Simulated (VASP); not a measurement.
Li2Pt2Au: single point with PBE

Li2Pt2Au:

```
Au Li Pt
1.0
     0.00000    3.34574    0.00000
     4.20607    0.00000    0.00000
     2.10304    1.67287   -5.25984
Au Li Pt
1 2 2
Direct
  0.99282 0.02924 0.00223
  0.39682 0.34435 0.25425
  0.61193 0.64796 0.72161
  0.66292 0.15563 0.69014
  0.34402 0.81512 0.30847
```

| Quantity | Value |
| --- | --- |
| Program | VASP 6.6.1 |
| Task | single point |
| Functional | PBE |
| Potentials or basis | VASP PAW PBE potentials, release 64 (Au, Li_sv, Pt) |
| Cutoff | 650 eV |
| k mesh | 5 × 4 × 3 |
| Occupations | gaussian, width 0.1 eV |
| Spin | no spin polarisation |
| Dipole correction | no |
| Further INCAR settings | ALGO = Normal; EDIFF = 1e-06; NBANDS = 26 |

```json
{
  "Pressure": "40.6 GPa",
  "Largest force": "7.663 eV/Å",
  "Band gap on the k mesh": "zero (an odd number of electrons rules out a gap without spin polarisation)"
}
```

Forces on the atoms (eV/Å):
```
Au   1.305  1.303  0.282
Li  -0.068  0.123  0.358
Li  -0.551 -0.217 -0.339
Pt   0.356 -0.705  7.276
Pt  -1.042 -0.504 -7.576
```

Stress tensor (GPa, compression positive):
```
33.88  0.53  1.68
 0.53 41.50 -3.35
 1.68 -3.35 46.46
```

Levels at points of the mesh, in eV from the Fermi level:
| k point | band 16 | band 17 | band 18 | band 19 | band 20 | band 21 |
| --- | --- | --- | --- | --- | --- | --- |
| (0.00, 0.00, 0.00) | -1.46 | -0.39 | -0.04 | 0.33 | 0.45 | 4.01 |
| (0.00, 0.50, 0.00) | -2.08 | -1.41 | -0.50 | 1.06 | 1.16 | 1.37 |

Wall time 93 s on 1 thread of Intel Xeon 8481C (shared host), peak memory 0.27 GiB.

Caveat: the k points lie up to 0.40 Å⁻¹ apart, too coarse for converged energies and pressures of a metal; spin-orbit coupling is left out, which moves the levels of the heavy elements; forces of over 1 eV/Å act on the atoms, so gaps and moduli don't describe the material at rest.
